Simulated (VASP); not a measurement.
# CmPd3 (Pm-3m) in VASP: notebook

Runs on CmPd3. Level: PBE+U. Tasks: single point.

Everything below comes from runs of VASP 6.6.1. Logs are shortened: lines on timing, memory, paths and dates and some standing lists are left out, and cuts for length are marked.

## 1. The cell of the first run

The structure is cubic, space group Pm-3m (No. 221). The conventional cell has a = 4.282 Å, b = 4.282 Å, c = 4.282 Å, α = 90.00°, β = 90.00°, γ = 90.00°. Within 4.0 Å of Cm (site symmetry m-3m) lie 12 Pd at 3.03 Å. Pd (site symmetry 4/mmm) has 4 Cm at 3.03 Å and 8 Pd at 3.03 Å within 4.0 Å.

## 2. Single point, PBE+U, collinear spin

File INCAR:

```
SYSTEM = CmPd3
ALGO = Normal ; EDIFF = 1E-6
ENCUT = 520 ; GGA = PE
ISIF = 2 ; ISMEAR = 0
ISPIN = 2 ; LASPH = .TRUE.
LCHARG = .TRUE. ; LDAU = .TRUE.
LDAUJ = 0 0 ; LDAUL = 3 -1
LDAUPRINT = 1 ; LDAUTYPE = 2
LDAUU = 4 0 ; LELF = .TRUE.
LMAXMIX = 6 ; LORBIT = 11
LREAL = .FALSE. ; LVHAR = .TRUE.
LWAVE = .FALSE. ; MAGMOM = 7 0 0 0
NBANDS = 36 ; NELM = 150
PREC = Accurate ; SIGMA = 0.05
```

File KPOINTS:

```
k-points
0
G
  4 4 4
  0 0 0
```

File POSCAR:

```
CmPd3
1.0
    4.2823530482      0.0000000000      0.0000000000
    0.0000000000      4.2823530482      0.0000000000
    0.0000000000      0.0000000000      4.2823530482
Cm Pd
1 3
Direct
    0.0000000000      0.0000000000      0.0000000000
    0.0000000000      0.5000000000      0.5000000000
    0.5000000000      0.5000000000      0.0000000000
    0.5000000000      0.0000000000      0.5000000000
```

Potentials or basis: VASP PAW PBE potentials, release 64 (Cm, Pd).

Run with:

```bash
$ cat potpaw_PBE.64/Cm/POTCAR potpaw_PBE.64/Pd/POTCAR > POTCAR
$ mpirun -np 1 vasp_std > vasp.out
```

OUTCAR:

```text
SYSTEM = CmPd3
   EDIFF = 1E-6
   ENCUT = 520
   GGA = PE
   ISIF = 2
   ISMEAR = 0
   ISPIN = 2
   LASPH = .TRUE.
   LORBIT = 11
   LREAL = .FALSE.
   NELM = 150
   PREC = Accurate

 ion  position               nearest neighbor table
   1  0.000  0.000  0.000-   2 3.03   3 3.03   4 3.03   2 3.03   4 3.03   2 3.03   3 3.03   2 3.03
                             3 3.03   4 3.03   4 3.03   3 3.03
   2  0.000  0.500  0.500-   1 3.03   3 3.03   4 3.03   1 3.03   3 3.03   1 3.03   4 3.03   1 3.03
                             3 3.03   4 3.03   3 3.03   4 3.03
   3  0.500  0.500  0.000-   1 3.03   2 3.03   4 3.03   2 3.03   4 3.03   1 3.03   4 3.03   4 3.03
                             1 3.03   2 3.03   2 3.03   1 3.03
   4  0.500  0.000  0.500-   1 3.03   2 3.03   3 3.03   1 3.03   3 3.03   2 3.03   3 3.03   3 3.03
                             1 3.03   2 3.03   1 3.03   2 3.03

  LATTYP: Found a simple cubic cell.
 ALAT       =     4.2823530482

  Lattice vectors:

 A1 = (   4.2823530482,   0.0000000000,   0.0000000000)
 A2 = (   0.0000000000,   4.2823530482,   0.0000000000)
 A3 = (   0.0000000000,   0.0000000000,   4.2823530482)

Analysis of symmetry for initial positions (statically):
=====================================================================
 Subroutine PRICEL returns:
 Original cell was already a primitive cell.

 Routine SETGRP: Setting up the symmetry group for a
 simple cubic supercell.

 Subroutine GETGRP returns: Found 48 space group operations
 (whereof 48 operations were pure point group operations)
 out of a pool of 48 trial point group operations.

The static configuration has the point symmetry O_h .

Analysis of symmetry for dynamics (positions and initial velocities):
=====================================================================
 Subroutine PRICEL returns:
 Original cell was already a primitive cell.

 Routine SETGRP: Setting up the symmetry group for a
 simple cubic supercell.

 Subroutine GETGRP returns: Found 48 space group operations
 (whereof 48 operations were pure point group operations)
 out of a pool of 48 trial point group operations.

The dynamic configuration has the point symmetry O_h .

Analysis of structural, dynamic, and magnetic symmetry:
=====================================================================
 Subroutine PRICEL returns:
 Original cell was already a primitive cell.

 Routine SETGRP: Setting up the symmetry group for a
 simple cubic supercell.

 Subroutine GETGRP returns: Found 48 space group operations
 (whereof 48 operations were pure point group operations)
 out of a pool of 48 trial point group operations.

The overall configuration has the point symmetry O_h .

 Subroutine INISYM returns: Found 48 space group operations
 (whereof 48 operations are pure point group operations),
 and found     1 'primitive' translations

----------------------------------------------------------------------------------------

                                     Primitive cell

[... 136 lines left out ...]
 -0.0000  0.0000 -0.0000  0.0000  0.4718 -0.0000  0.3802

spin component  2

  0.6295  0.0000  0.4649 -0.0000 -0.0000  0.0000  0.0000
  0.0000  0.9940 -0.0000 -0.0000 -0.0000  0.0000 -0.0000
  0.4649 -0.0000  0.3894  0.0000 -0.0000  0.0000 -0.0000
 -0.0000 -0.0000  0.0000  0.9896  0.0000  0.0000 -0.0000
 -0.0000 -0.0000 -0.0000  0.0000  0.3894 -0.0000 -0.4649
  0.0000  0.0000  0.0000  0.0000 -0.0000  0.0293  0.0000
  0.0000 -0.0000 -0.0000 -0.0000 -0.4649  0.0000  0.6295

 occupancies and eigenvectors

  o =  0.0147  v =  0.7906  0.0000  0.6124 -0.0001 -0.0003  0.0000  0.0003  0.0000  0.0000  0.0000  0.0000  0.0000  0.0000  0.0000      0.0000  0.0000  0.0000  0.0000  0.0000  0.0000  0.0000  0.0000  0.0000  0.0000  0.0000  0.0000  0.0000  0.0000
  o =  0.0147  v =  0.0003 -0.0000  0.0003 -0.0244  0.6122 -0.0000 -0.7903  0.0000  0.0000  0.0000  0.0000  0.0000  0.0000  0.0000      0.0000  0.0000  0.0000  0.0000  0.0000  0.0000  0.0000  0.0000  0.0000  0.0000  0.0000  0.0000  0.0000  0.0000
  o =  0.0147  v =  0.0001  0.0000  0.0001  0.9997  0.0149  0.0000 -0.0193  0.0000  0.0000  0.0000  0.0000  0.0000  0.0000  0.0000      0.0000  0.0000  0.0000  0.0000  0.0000  0.0000  0.0000  0.0000  0.0000  0.0000  0.0000  0.0000  0.0000  0.0000
  o =  0.0173  v = -0.0000  1.0000 -0.0000 -0.0000  0.0000 -0.0000 -0.0000  0.0000  0.0000  0.0000  0.0000  0.0000  0.0000  0.0000      0.0000  0.0000  0.0000  0.0000  0.0000  0.0000  0.0000  0.0000  0.0000  0.0000  0.0000  0.0000  0.0000  0.0000
  o =  0.0293  v =  0.0000  0.0000  0.0000  0.0000  0.0000  0.0000  0.0000  0.0001  0.0000 -0.0002 -0.0000 -0.0648  0.9966 -0.0502      0.0000  0.0000  0.0000  0.0000  0.0000  0.0000  0.0000  0.0000  0.0000  0.0000  0.0000  0.0000  0.0000  0.0000
  o =  0.0293  v =  0.0000  0.0000  0.0000  0.0000  0.0000  0.0000  0.0000 -0.6124 -0.0000  0.7906 -0.0000  0.0006  0.0003  0.0004      0.0000  0.0000  0.0000  0.0000  0.0000  0.0000  0.0000  0.0000  0.0000  0.0000  0.0000  0.0000  0.0000  0.0000
  o =  0.0293  v =  0.0000  0.0000  0.0000  0.0000  0.0000  0.0000  0.0000  0.0004 -0.0000 -0.0006  0.0000  0.7879  0.0820  0.6103      0.0000  0.0000  0.0000  0.0000  0.0000  0.0000  0.0000  0.0000  0.0000  0.0000  0.0000  0.0000  0.0000  0.0000
  o =  0.9893  v = -0.0000  0.0000 -0.0000  0.0000  0.7900 -0.0370  0.6120  0.0000  0.0000  0.0000  0.0000  0.0000  0.0000  0.0000      0.0000  0.0000  0.0000  0.0000  0.0000  0.0000  0.0000  0.0000  0.0000  0.0000  0.0000  0.0000  0.0000  0.0000
  o =  0.9893  v =  0.6124  0.0000 -0.7906  0.0000 -0.0000 -0.0000 -0.0000  0.0000  0.0000  0.0000  0.0000  0.0000  0.0000  0.0000      0.0000  0.0000  0.0000  0.0000  0.0000  0.0000  0.0000  0.0000  0.0000  0.0000  0.0000  0.0000  0.0000  0.0000
  o =  0.9893  v = -0.0000  0.0000 -0.0000 -0.0000  0.0292  0.9993  0.0226  0.0000  0.0000  0.0000  0.0000  0.0000  0.0000  0.0000      0.0000  0.0000  0.0000  0.0000  0.0000  0.0000  0.0000  0.0000  0.0000  0.0000  0.0000  0.0000  0.0000  0.0000
  o =  0.9896  v =  0.0000  0.0000  0.0000  0.0000  0.0000  0.0000  0.0000  0.0000 -0.0000  0.0000 -0.9999  0.0095  0.0000 -0.0123      0.0000  0.0000  0.0000  0.0000  0.0000  0.0000  0.0000  0.0000  0.0000  0.0000  0.0000  0.0000  0.0000  0.0000
  o =  0.9896  v =  0.0000  0.0000  0.0000  0.0000  0.0000  0.0000  0.0000  0.0024  0.0000  0.0019  0.0156  0.6123  0.0000 -0.7905      0.0000  0.0000  0.0000  0.0000  0.0000  0.0000  0.0000  0.0000  0.0000  0.0000  0.0000  0.0000  0.0000  0.0000
  o =  0.9896  v =  0.0000  0.0000  0.0000  0.0000  0.0000  0.0000  0.0000  0.7906 -0.0000  0.6124  0.0000 -0.0019  0.0000  0.0024      0.0000  0.0000  0.0000  0.0000  0.0000  0.0000  0.0000  0.0000  0.0000  0.0000  0.0000  0.0000  0.0000  0.0000
  o =  0.9940  v =  0.0000  0.0000  0.0000  0.0000  0.0000  0.0000  0.0000 -0.0000 -1.0000 -0.0000  0.0000  0.0000 -0.0000 -0.0000      0.0000  0.0000  0.0000  0.0000  0.0000  0.0000  0.0000  0.0000  0.0000  0.0000  0.0000  0.0000  0.0000  0.0000

 number of electron      47.9999970 magnetization      -0.9062095

 Free energy of the ion-electron system (eV)
  ---------------------------------------------------
  ext. energy  EPLUGINS =         0.00000000
  ---------------------------------------------------
  free energy    TOTEN  =       -31.80551348 eV

  energy without entropy =      -31.80272416  energy(sigma->0) =      -31.80411882

 E-fermi :   8.9608     XC(G=0): -12.0072

 val. band max:        8.4492281346   @ k =   0.5000   0.0000   0.0000
 cond. band min:       8.9615883816   @ k =   0.2500   0.2500   0.0000
 fundamental gap:      0.5123602470
 Fermi energy:         8.9608413407

 spin component 1

 k-point     1 :       0.0000    0.0000    0.0000
  band No.  band energies     occupation
      1     -40.8044      1.00000
      2     -11.1167      1.00000
      3     -11.1166      1.00000
      4     -11.1166      1.00000
      5       2.6914      1.00000
      6       4.5128      1.00000
[... 379 lines left out ...]
     35      15.2073      0.00000
     36      16.4237      0.00000
 Fermi energy:         8.9608413407

 spin component 2

 k-point     1 :       0.0000    0.0000    0.0000
  band No.  band energies     occupation
      1     -41.3699      1.00000
      2     -11.5178      1.00000
      3     -11.5176      1.00000
      4     -11.5176      1.00000
      5       2.6791      1.00000
      6       4.4813      1.00000
[... 379 lines left out ...]
     35      14.8085      0.00000
     36      16.3048      0.00000

------------------------ aborting loop because EDIFF is reached ----------------------------------------

  FORCE on cell =-STRESS in cart. coord.  units (eV):
  Direction    XX          YY          ZZ          XY          YZ          ZX
  --------------------------------------------------------------------------------------
  -------------------------------------------------------------------------------------
  Total       -3.9089165     -3.9089165     -3.9089165      0.0000000     -0.0000000      0.0000000
  in kB      -79.7479579    -79.7479579    -79.7479579      0.0000000     -0.0000000      0.0000000
  external PRESSURE =     -79.7479579 kB  Pullay stress =       0.0000000 kB

 VOLUME and BASIS-vectors are now :
 -----------------------------------------------------------------------------
  energy-cutoff  :      520.00
  volume of cell :       78.53
      direct lattice vectors                 reciprocal lattice vectors
     4.282353048  0.000000000  0.000000000     0.233516478  0.000000000  0.000000000
     0.000000000  4.282353048  0.000000000     0.000000000  0.233516478  0.000000000
     0.000000000  0.000000000  4.282353048     0.000000000  0.000000000  0.233516478

 POSITION                                       TOTAL-FORCE (eV/Angst)
 -----------------------------------------------------------------------------------
      0.00000      0.00000      0.00000         0.000000      0.000000      0.000000
      0.00000      2.14118      2.14118         0.000000      0.000000      0.000000
      2.14118      2.14118      0.00000         0.000000      0.000000      0.000000
      2.14118      0.00000      2.14118         0.000000      0.000000      0.000000
 -----------------------------------------------------------------------------------
    total drift:                                0.000000     -0.000000     -0.000000

  FREE ENERGIE OF THE ION-ELECTRON SYSTEM (eV)
  ---------------------------------------------------
  free  energy   TOTEN  =       -31.8055134838 eV

  energy  without entropy=      -31.8027241605  energy(sigma->0) =      -31.80411882

 total charge

# of ion       s       p       d       f       tot
--------------------------------------------------
    1        2.214   6.237   0.712   7.058  16.221
    2        0.451   0.295   8.568   0.000   9.314
    3        0.451   0.295   8.568   0.000   9.314
    4        0.451   0.295   8.568   0.000   9.314
--------------------------------------------------
tot          3.567   7.120  26.417   7.058  44.162

 magnetization (x)

# of ion       s       p       d       f       tot
--------------------------------------------------
    1       -0.001   0.018  -0.002  -1.020  -1.005
    2        0.004   0.010   0.023   0.000   0.037
    3        0.004   0.010   0.023   0.000   0.037
    4        0.004   0.010   0.023   0.000   0.037
--------------------------------------------------
tot          0.011   0.049   0.066  -1.020  -0.894
```

Wall time 74 s (1 thread of Intel Xeon 6975P-C (Granite Rapids), shared host); peak memory 0.23 GiB.

What came out:

```yaml
Free_energy: -31.8055 eV
Pressure: -8.0 GPa
Net_moment: -0.91 μB per cell
Site_moments: Cm -1.00; Pd +0.04 μB
Valence_electrons_inside_the_program's_atomic_spheres: Cm 16.22; Pd 9.31
```

Levels at points of the mesh, in eV from the Fermi level:
Spin up:
```csv
k point,band 21,band 22,band 23,band 24,band 25,band 26
"(0.00, 0.00, 0.00)",-0.52,-0.52,-0.52,1.71,1.71,1.71
"(0.50, 0.00, 0.00)",-1.58,-1.56,-1.08,-0.52,2.01,2.01
"(0.50, 0.50, 0.00)",-1.73,-1.52,-1.35,-1.10,1.51,1.51
"(0.50, 0.50, 0.50)",-0.79,-0.79,0.28,1.51,1.51,1.51
```
Spin down:
| k point | band 21 | band 22 | band 23 | band 24 | band 25 | band 26 | band 27 | band 28 |
| --- | --- | --- | --- | --- | --- | --- | --- | --- |
| (0.00, 0.00, 0.00) | -0.91 | -0.51 | -0.51 | -0.51 | 1.47 | 1.48 | 1.48 | 3.03 |
| (0.50, 0.00, 0.00) | -1.85 | -1.59 | -1.52 | -1.20 | -0.51 | 1.66 | 1.73 | 1.74 |
| (0.50, 0.50, 0.00) | -1.97 | -1.91 | -1.91 | -1.51 | -1.19 | 1.29 | 1.29 | 1.93 |
| (0.50, 0.50, 0.50) | -0.78 | -0.78 | -0.78 | 0.84 | 1.64 | 1.64 | 1.64 | 2.01 |

Eigenvalues of the final occupation matrices:
```csv
site,spin,trace,eigenvalues
site 1 f,1,3.03,0.01 0.01 0.01 0.02 0.99 0.99 0.99
site 1 f,2,4.05,0.03 0.03 0.03 0.99 0.99 0.99 0.99
```

Caveat: the k points lie up to 0.37 Å⁻¹ apart; the magnetic or orbital state may not be the lowest; spin-orbit coupling is left out, which moves the levels of the heavy elements; the U is typed as a test and isn't derived for this compound.

## 3. Single point, PBE+U, collinear spin (18.31 Å³/atom)

This run uses another cell than the first one, of 18.31 Å³/atom.

File INCAR:

```
PREC = Accurate
ENCUT = 520
EDIFF = 1E-7
ISMEAR = 0
SIGMA = 0.05
LREAL = F
LASPH = T
NELM = 150
ALGO = Normal
ISIF = 2
LWAVE = F
LCHARG = F
ISPIN = 2
MAGMOM = 7.49 -0.02 -0.02 -0.02
LORBIT = 11
LMAXMIX = 6
LDAU = T
LDAUTYPE = 2
LDAUL = 3 -1
LDAUU = 4 0
LDAUJ = 0 0
LDAUPRINT = 1
GGA = PE
NBANDS = 36
```

File KPOINTS:

```
Automatic mesh
0
Gamma
  8 8 8
```

File POSCAR:

```
CmPd3
1.0
    4.1837801203      0.0000000000      0.0000000000
    0.0000000000      4.1837801203      0.0000000000
    0.0000000000      0.0000000000      4.1837801203
Cm Pd
1 3
Direct
    0.0000000000      0.0000000000      0.0000000000
    0.0000000000      0.5000000000      0.5000000000
    0.5000000000      0.5000000000      0.0000000000
    0.5000000000      0.0000000000      0.5000000000
```

Potentials or basis: VASP PAW PBE potentials, release 64 (Cm, Pd).

Run with:

```bash
$ cat potpaw_PBE.64/Cm/POTCAR potpaw_PBE.64/Pd/POTCAR > POTCAR
$ mpirun -np 1 vasp_std > vasp.out
```

Wall time 3.3 min (1 thread of Intel Xeon 6975P-C (Granite Rapids), shared host); peak memory 0.32 GiB.

It converged, with:

```yaml
Free_energy: -36.0017 eV
Pressure: -0.2 GPa
Net_moment: 7.00 μB per cell
Site_moments: Cm +6.90; Pd -0.03 μB
Valence_electrons_inside_the_program's_atomic_spheres: Cm 16.34; Pd 9.41
```

Levels at points of the mesh, in eV from the Fermi level:
Spin up:
| k point | band 23 | band 24 | band 25 | band 26 | band 27 | band 28 | band 29 | band 30 | band 31 | band 32 |
| --- | --- | --- | --- | --- | --- | --- | --- | --- | --- | --- |
| (0.00, 0.00, 0.00) | -0.84 | -0.41 | 0.03 | 0.03 | 0.03 | 3.59 | 3.59 | 4.11 | 4.11 | 4.11 |
| (0.50, 0.00, 0.00) | -1.21 | -1.21 | -1.19 | -1.14 | -0.62 | 0.03 | 2.23 | 2.23 | 2.83 | 4.49 |
| (0.50, 0.50, 0.00) | -1.79 | -1.36 | -1.36 | -1.10 | -1.01 | -1.01 | 2.21 | 2.21 | 3.10 | 3.10 |
| (0.50, 0.50, 0.50) | -1.79 | -0.27 | -0.27 | -0.27 | 1.23 | 2.58 | 2.58 | 2.58 | 2.63 | 2.63 |
Spin down:
| k point | band 18 | band 19 | band 20 | band 21 | band 22 | band 23 |
| --- | --- | --- | --- | --- | --- | --- |
| (0.00, 0.00, 0.00) | 0.00 | 0.00 | 0.00 | 3.14 | 3.14 | 3.14 |
| (0.50, 0.00, 0.00) | -1.21 | -1.20 | -0.76 | 0.01 | 2.92 | 2.92 |
| (0.50, 0.50, 0.00) | -1.54 | -1.54 | -1.12 | -0.52 | 2.26 | 2.26 |
| (0.50, 0.50, 0.50) | -0.29 | -0.29 | 0.77 | 2.74 | 2.74 | 2.74 |

Eigenvalues of the final occupation matrices:
| site | spin | trace | eigenvalues |
| --- | --- | --- | --- |
| site 1 f | 1 | 6.95 | 0.99 0.99 0.99 0.99 0.99 0.99 1.00 |
| site 1 f | 2 | 0.11 | 0.01 0.01 0.01 0.02 0.02 0.02 0.02 |

Caveat: the magnetic or orbital state may not be the lowest; spin-orbit coupling is left out, which moves the levels of the heavy elements; the U is typed as a test and isn't derived for this compound.
